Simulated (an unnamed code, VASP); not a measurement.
One calculation of Te4W, two programs

Contents of INCAR:

```
SYSTEM = Te4W
PREC     = Accurate       ! precision mode
ENCUT    = 600            ! plane-wave cutoff, eV
EDIFF    = 1E-6           ! SCF threshold, eV
ISMEAR   = 0              ! smearing method
SIGMA    = 0.1            ! smearing width, eV
LREAL    = .False.        ! projectors in reciprocal space
LASPH    = .True.         ! aspherical terms in the spheres
NELM     = 60             ! most SCF steps
ALGO     = Normal         ! electronic algorithm
ISIF     = 3              ! what is computed and relaxed
LWAVE    = .False.        ! write WAVECAR
LCHARG   = .False.        ! write CHGCAR
GGA      = PE             ! functional
IBRION   = 2              ! ionic algorithm
NSW      = 100            ! ionic steps
EDIFFG   = -0.01          ! ionic threshold
```

Contents of KPOINTS:

```
Automatic mesh
0
Gamma
  8 8 8
  0 0 0
```

The input POSCAR:

```
Te4W
1.0
   -3.3974755000      3.3974755000      3.3974755000
    3.3974755000     -3.3974755000      3.3974755000
    3.3974755000      3.3974755000     -3.3974755000
Te W
4 1
Direct
    0.0000000000      0.0000000000      0.5000000000
    0.5000000000      0.0000000000      0.0000000000
    0.0000000000      0.5000000000      0.0000000000
    0.5000000000      0.5000000000      0.5000000000
    0.0000000000      0.0000000000      0.0000000000
```

Input for the unnamed code:

```yaml
crystal:
  lattice:
    - [-3.3974755, 3.3974755, 3.3974755]
    - [3.3974755, -3.3974755, 3.3974755]
    - [3.3974755, 3.3974755, -3.3974755]
  atoms:
    - { symbol: Te, position: [0.0, 0.0, 0.5] }
    - { symbol: Te, position: [0.5, 0.0, 0.0] }
    - { symbol: Te, position: [0.0, 0.5, 0.0] }
    - { symbol: Te, position: [0.5, 0.5, 0.5] }
    - { symbol: W, position: [0.0, 0.0, 0.0] }
basis:
  ecutwfc: 420
kpoints:
  mp_grid: { grid: [8, 8, 8] }
hamiltonian:
  xc: pbe
scf:
  occupations: { method: gaussian, width: 0.1 }
output:
  forces: true
  stress: true
  eigenvalues: true
  write_density: true
  write_potential: true
  elf: true
  volumetric_format: npy
relax:
  adjacent_minimum: "off"
  f_tol: 0.01
  max_steps: 80
  cell: { stress_tol: 0.05 }
```

Change from the starting cell: species swapped into the Hg4Pt type (Im-3m, No. 229).

Alike in both runs: task relaxation of cell and atoms; functional PBE; k mesh 8 × 8 × 8; occupations gaussian, width 0.1 eV; no spin polarisation.

|  | VASP | unnamed code |
| --- | --- | --- |
| version | VASP 6.6.1 | unnamed code |
| potentials or method | VASP PAW PBE potentials, release 64 (Te, W_sv) | scalar-relativistic, plane waves, PAW |
| plane-wave cutoff (eV) | 600 | 420 |
| valence electrons in the cell | 38 | 78 |

```csv
,VASP,unnamed code,unnamed code less VASP
"gap on the k mesh at the Fermi level, each at its own relaxed structure (eV)",none,none,-
relaxed volume (Å³/atom),29.74,29.75,+0.013
relaxed length of the cell vector where the two differ most in proportion (Å),5.780,5.781,+0.0009
```

A gap of «none» marks a metal or a gap that the smearing closes. VASP's potentials hold 38 valence electrons a cell and the unnamed code's 78, so a difference there can come from the potentials and not from the codes.

Spin-orbit coupling is off throughout.

Time and hardware:

- unnamed code: 126 s of wall time on 1 thread of an Arm Neoverse N1, started by `dft run input.yaml --threads 1 --pin off --max-ram 2560MiB --backend cpu --events-out ev --progress --plain --runs-dir out`.

Each run was timed once on a shared host, so it is rough. The unnamed code's time covers its whole relaxation, of 5 steps. The unnamed code was a development build. These times show the scale of the cost.
